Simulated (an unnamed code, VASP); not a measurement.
**Zr2F3 in VASP and in the unnamed code**

File INCAR:

```
SYSTEM = Zr2F3
  PREC = Accurate
  ENCUT = 600
  EDIFF = 1E-6
  ISMEAR = 0
  SIGMA = 0.1
  LREAL = .FALSE.
  LASPH = .TRUE.
  NELM = 80
  ALGO = Normal
  ISIF = 3
  LWAVE = .FALSE.
  LCHARG = .FALSE.
  GGA = PE
  IBRION = 2
  NSW = 90
  EDIFFG = -0.04
```

Contents of KPOINTS:

```
regular mesh
0
G
  6 6 6
  0 0 0
```

Contents of POSCAR:

```
Zr2F3
1.0
    2.3152289700      1.3366980700      3.7369480100
   -2.3152289700      1.3366980700      3.7369480100
    0.0000000000     -2.6733961400      3.7369480100
Zr F
2 3
Direct
    0.6598195500      0.6598195500      0.6598195500
    0.3401804500      0.3401804500      0.3401804500
    0.0000000000      0.0000000000      0.5000000000
    0.5000000000      0.0000000000      0.0000000000
    0.0000000000      0.5000000000      0.0000000000
```

Input for the unnamed code:

```yaml
crystal:
  lattice:
    - [2.31522897, 1.33669807, 3.73694801]
    - [-2.31522897, 1.33669807, 3.73694801]
    - [0.0, -2.67339614, 3.73694801]
  atoms:
    - { symbol: Zr, position: [0.65981955, 0.65981955, 0.65981955] }
    - { symbol: Zr, position: [0.34018045, 0.34018045, 0.34018045] }
    - { symbol: F, position: [0.0, 0.0, 0.5] }
    - { symbol: F, position: [0.5, 0.0, 0.0] }
    - { symbol: F, position: [0.0, 0.5, 0.0] }
basis:
  ecutwfc: 420
kpoints:
  mp_grid: { grid: [6, 6, 6] }
hamiltonian:
  xc: pbe
scf:
  occupations: { method: gaussian, width: 0.1 }
  lower_state_search: "off"
output:
  forces: true
  stress: true
  eigenvalues: true
relax:
  adjacent_minimum: "off"
  f_tol: 0.04
  max_steps: 70
  cell: { stress_tol: 0.4 }
```

Alike in both runs: task relaxation of cell and atoms; functional PBE; k mesh 6 × 6 × 6; occupations gaussian, width 0.1 eV; no spin polarisation.

|  | VASP | unnamed code |
| --- | --- | --- |
| version | VASP 6.6.1 | unnamed code |
| potentials or method | VASP PAW PBE potentials, release 64 (Zr_sv, F) | scalar-relativistic, plane waves, PAW |
| plane-wave cutoff (eV) | 600 | 420 |
| valence electrons in the cell | 45 | 45 |

|  | VASP | unnamed code | unnamed code less VASP |
| --- | --- | --- | --- |
| gap on the k mesh at the Fermi level, each at its own relaxed structure (eV) | none | none | - |
| relaxed volume (Å³/atom) | 16.66 | 17.45 | +0.795 |
| relaxed length of the cell vector where the two differ most in proportion (Å) | 4.495 | 4.552 | +0.0568 |

A gap of «none» marks a metal or a gap that the smearing closes.

Noted on VASP's run: the volume moved by over 15 %.

Cost of the runs:

- unnamed code: 5.4 min of wall time on 1 thread of an Intel Xeon at 2.5 GHz (Skylake/Cascade Lake), started by `dft run input.yaml --threads 1 --pin off --max-ram 2560MiB --backend cpu --events-out ev --progress --plain --runs-dir out`.

Each run was timed once on a host shared with other jobs, which can slow it. The unnamed code's time covers its whole relaxation, of 32 steps. The unnamed code was a development build.
